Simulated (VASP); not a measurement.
Write the native input for VASP 6.6.1 that does the following.

```yaml
Task: single point
Functional: PBE
Potentials_or_basis: VASP PAW PBE potentials, release 64 (Sn_d, Pb_d, S)
Cutoff: 520 eV
k_mesh: 8 × 8 × 2
Occupations: gaussian, width 0.01 eV
Spin: no spin polarisation
Dipole_correction: no
Further_INCAR_settings: ALGO = Normal; EDIFF = 1e-06; NBANDS = 72
```

The structure of SnPb5S6 lies in POSCAR:

```
SnPb5S6
1.0
    4.2324780370      0.0000000000      0.0000000000
    0.0000000000      4.2324780370      0.0000000000
    0.0000000000      0.0000000000     17.9544693814
Sn Pb S
1 5 6
Direct
    0.0000000000      0.0000000000      0.5000000000
    0.0000000000      0.0000000000      0.1675923027
    0.5000000000      0.5000000000      0.3349882185
    0.5000000000      0.5000000000      0.6650117815
    0.0000000000      0.0000000000      0.8324076973
    0.5000000000      0.5000000000      0.0000000000
    0.0000000000      0.0000000000      0.0000000000
    0.5000000000      0.5000000000      0.1671510708
    0.0000000000      0.0000000000      0.3368215846
    0.5000000000      0.5000000000      0.5000000000
    0.0000000000      0.0000000000      0.6631784154
    0.5000000000      0.5000000000      0.8328489292
```

These files were run (other wordings do the same):

INCAR

```
PREC = Accurate
ENCUT = 520
EDIFF = 1E-6
ISMEAR = 0
SIGMA = 0.01
LREAL = False
LASPH = True
NELM = 60
ALGO = Normal
ISIF = 2
LWAVE = False
LCHARG = True
GGA = PE
LELF = True
LVHAR = True
NBANDS = 72
```

KPOINTS

```
regular mesh
0
Gamma
  8 8 2
```

Potentials or basis: VASP PAW PBE potentials, release 64 (Sn_d, Pb_d, S).

The run is started by

```console
$ cat potpaw_PBE.64/Sn_d/POTCAR potpaw_PBE.64/Pb_d/POTCAR potpaw_PBE.64/S/POTCAR > POTCAR
$ mpirun -np 1 vasp_std > vasp.out
```

It gave:

* Pressure: -0.1 GPa
* Largest force: 0.007 eV/Å
* Band gap on the k mesh: 0.12 eV

Caveat: spin-orbit coupling is left out, which moves the levels of the heavy elements.

Run time: 10 min on 1 thread of Intel(R) Xeon(R) Processor (Emerald Rapids), with other jobs on the host, peak memory 0.74 GiB.
